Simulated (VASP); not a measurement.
A run of VASP 6.6.1 is set up as follows.

INCAR

```
PREC = Accurate
ENCUT = 600
EDIFF = 1E-6
ISMEAR = 0
SIGMA = 0.1186
LREAL = False
LASPH = True
NELM = 120
ALGO = Normal
ISIF = 2
LWAVE = False
LCHARG = False
GGA = PE
NBANDS = 49
GGA_COMPAT = False
```

The input KPOINTS:

```
Automatic mesh
0
Gamma
  5 5 2
```

The input POSCAR:

```
ReAgSeCl2
1.0
    3.7803830000      0.0000000000      0.0000000000
    1.8901920000     -6.5268970000      0.0000000000
    0.0000000000      0.0000000000     -8.4004290000
Cl Re Ag Se
4 2 2 2
Direct
    0.3437800000      0.3124400000      0.4378500000
    0.6562200000      0.6875600000      0.9378500000
    0.6562200000      0.6875600000      0.5621500000
    0.3437800000      0.3124400000      0.0621500000
    0.2915200000      0.4169600000      0.7500000000
    0.7084800000      0.5830400000      0.2500000000
    0.0000000000      0.0000000000      0.5000000000
    0.0000000000      0.0000000000      0.0000000000
    0.9190300000      0.1619400000      0.7500000000
    0.0809700000      0.8380600000      0.2500000000
```

Potentials or basis: VASP PAW PBE potentials, release 64 (Cl, Re, Ag, Se).

Run with:

```bash
$ cat potpaw_PBE.64/Cl/POTCAR potpaw_PBE.64/Re/POTCAR potpaw_PBE.64/Ag/POTCAR potpaw_PBE.64/Se/POTCAR > POTCAR
$ mpirun -np 1 vasp_std > vasp.out
```

Task: Predict the largest force.

Result: 3.030 eV/Å.

Task: What does it give for the pressure?

Result: 0.3 GPa.

Task: What does it give for the band gap on the k mesh?

Result: Zero (bands 38 and 39 overlap by 0.46 eV).

Forces on the atoms (eV/Å):
```
Cl   0.000 -1.068 -0.557
Cl   0.000  1.068 -0.557
Cl   0.000  1.068  0.557
Cl   0.000 -1.068  0.557
Re   0.000  1.978  0.000
Re   0.000 -1.978  0.000
Ag   0.000  0.000  0.000
Ag   0.000  0.000  0.000
Se   0.000 -3.030  0.000
Se   0.000  3.030  0.000
```

Caveat: the k points lie up to 0.37 Å⁻¹ apart; spin-orbit coupling is left out, which moves the levels of the heavy elements; forces of over 1 eV/Å act on the atoms, so gaps and moduli don't describe the material at rest.

Cost: the PBE single point behind this (10 atoms in its input) took 3.3 min of wall time on one MPI rank of Intel Xeon 6975P-C (Granite Rapids). The host was shared with other jobs.
